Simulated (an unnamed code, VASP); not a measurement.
Te2W in VASP and in the unnamed code

INCAR

```
  PREC = Accurate
  ENCUT = 400
  EDIFF = 1E-6
  ISMEAR = 0
  SIGMA = 0.04
  LREAL = False
  LASPH = True
  NELM = 120
  ALGO = Normal
  ISIF = 2
  LWAVE = False
  LCHARG = False
  LDIPOL = True
  IDIPOL = 3
  DIPOL = 0.5 0.5 0.394
  GGA = PS
  IVDW = 13
  NBANDS = 64
  GGA_COMPAT = False
  NELMDL = -8
```

KPOINTS

```
Automatic mesh
0
Gamma
  6 6 1
```

The input POSCAR:

```
Te2W
1.0
    6.9415999727      0.0000000000      0.0000000000
   -3.4707999864      6.0116018773      0.0000000000
    0.0000000000      0.0000000000     23.4900000000
Te W
8 4
Direct
    0.3333330000      0.1666670000      0.3165248765
    0.3322073136      0.6644549600      0.3164932694
    0.8326612627      0.1670128171      0.3163884119
    0.8340307362      0.6679727142      0.3168947899
    0.3348533143      0.1668515720      0.4716974938
    0.3319621064      0.6631403989      0.4714389289
    0.8321001672      0.1664732131      0.4719112916
    0.8352346745      0.6704454408      0.4702456691
    0.1649936653      0.3307495419      0.3940333817
    0.1695166682      0.8343047517      0.3938551589
    0.6671148370      0.3335955939      0.3940006289
    0.6651147424      0.8346416345      0.3937695441
```

Input for the unnamed code:

```yaml
crystal:
  lattice:
    - [6.9415999727, 0.0, 0.0]
    - [-3.4707999864, 6.0116018773, 0.0]
    - [0.0, 0.0, 23.49]
  atoms:
    - { symbol: Te, position: [0.333333, 0.166667, 0.3165248765] }
    - { symbol: Te, position: [0.3322073136, 0.66445496, 0.3164932694] }
    - { symbol: Te, position: [0.8326612627, 0.1670128171, 0.3163884119] }
    - { symbol: Te, position: [0.8340307362, 0.6679727142, 0.3168947899] }
    - { symbol: W, position: [0.1649936653, 0.3307495419, 0.3940333817] }
    - { symbol: W, position: [0.1695166682, 0.8343047517, 0.3938551589] }
    - { symbol: W, position: [0.667114837, 0.3335955939, 0.3940006289] }
    - { symbol: W, position: [0.6651147424, 0.8346416345, 0.3937695441] }
    - { symbol: Te, position: [0.3348533143, 0.166851572, 0.4716974938] }
    - { symbol: Te, position: [0.3319621064, 0.6631403989, 0.4714389289] }
    - { symbol: Te, position: [0.8321001672, 0.1664732131, 0.4719112916] }
    - { symbol: Te, position: [0.8352346745, 0.6704454408, 0.4702456691] }
basis:
  ecutwfc: 420
kpoints:
  mp_grid: { grid: [6, 6, 1] }
hamiltonian:
  xc: pbesol
  dispersion: d4
  pseudopotentials: { kind: paw, paw: { folder: soft_1 } }
scf:
  occupations: { method: gaussian, width: 0.04 }
  n_extra_bands: 10
  max_iter: 160
output:
  forces: true
  eigenvalues: true
  write_density: true
  write_potential: true
  elf: true
  volumetric_format: npy
efield:
  axis: 3
  dipole_correction: true
```

Alike in both runs: task single point; functional PBEsol; dispersion D4; k mesh 6 × 6 × 1; occupations gaussian, width 0.04 eV; no spin polarisation.

```csv
,VASP,unnamed code
version,VASP 6.6.1,unnamed code
potentials or method,"VASP PAW PBE potentials, release 64 (Te, W_sv), cutoff 400 eV","scalar-relativistic, plane waves, PAW"
valence electrons in the cell,104,184
```

|  | VASP | unnamed code | unnamed code less VASP |
| --- | --- | --- | --- |
| gap on the k mesh at the Fermi level (eV) | 1.26 | 1.26 | +0.004 |
| least direct gap on the mesh (eV) | 1.26 | 1.26 | +0.004 |
| rms of the force components (eV/Å) | 0.050 | 0.048 | -0.0023 |

VASP's potentials were made for PBE, not for PBEsol, and the unnamed code warns of the same on its side. VASP's potentials hold 104 valence electrons a cell and the unnamed code's 184, so a difference there can come from the potentials and not from the codes. The unnamed code's warnings: xc potential rough in thin density.

Spin-orbit coupling is off throughout.

Time and hardware:

- unnamed code: 40 s of wall time on 4 threads of an Intel Xeon 6975P-C (Granite Rapids), started by `dft run input.yaml --threads 4 --pin off --max-ram 11264MiB --backend cpu --events-out ev --progress --plain --runs-dir out`.

Each time is that of a single run on a host shared with other jobs, which can slow it. A time includes anything else that the run computed. The unnamed code was a development build. These times show the scale of the cost.
